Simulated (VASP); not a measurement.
Write the native input for VASP 6.6.1 that does the following.

| Item | Value |
| --- | --- |
| Task | single point |
| Functional | PBE |
| Potentials or basis | VASP PAW PBE potentials, release 64 (Sb, Au) |
| Cutoff | 520 eV |
| k mesh | 6 × 6 × 4 |
| Occupations | gaussian, width 0.1 eV |
| Spin | no spin polarisation |
| Dipole correction | no |
| Further INCAR settings | ALGO = Normal; EDIFF = 1e-06; NBANDS = 20 |

The structure of SbAu2 lies in POSCAR:

```
SbAu2
1.0
    4.6667468052      0.0000000000      0.0000000000
   -2.3333734026      4.0415212863      0.0000000000
    0.0000000000      0.0000000000      3.5160474056
Sb Au
1 2
Direct
    0.0000000000      0.0000000000      0.0000000000
    0.3333333333      0.6666666667      0.5000000000
    0.6666666667      0.3333333333      0.5000000000
```

One way to write it, as run:

INCAR

```
  PREC = Accurate
  ENCUT = 520
  EDIFF = 1E-6
  ISMEAR = 0
  SIGMA = 0.1
  LREAL = F
  LASPH = T
  NELM = 80
  ALGO = Normal
  ISIF = 2
  LWAVE = F
  LCHARG = F
  GGA = PE
  NBANDS = 20
```

KPOINTS

```
Automatic mesh
0
Gamma
  6 6 4
```

Potentials or basis: VASP PAW PBE potentials, release 64 (Sb, Au).

The run is started by

```bash
$ cat potpaw_PBE.64/Sb/POTCAR potpaw_PBE.64/Au/POTCAR > POTCAR
$ mpirun -np 1 vasp_std > vasp.out
```

It gave:

```yaml
Pressure: -0.3 GPa
Band_gap_on_the_k_mesh: zero (an odd number of electrons rules out a gap without spin polarisation)
```

Caveat: the k points lie up to 0.45 Å⁻¹ apart, too coarse for converged energies and pressures of a metal; spin-orbit coupling is left out, which moves the levels of the heavy elements.

It took 11 s on 1 thread of AMD EPYC 9R45 (Zen 5), on a shared host, peak memory 0.15 GiB.
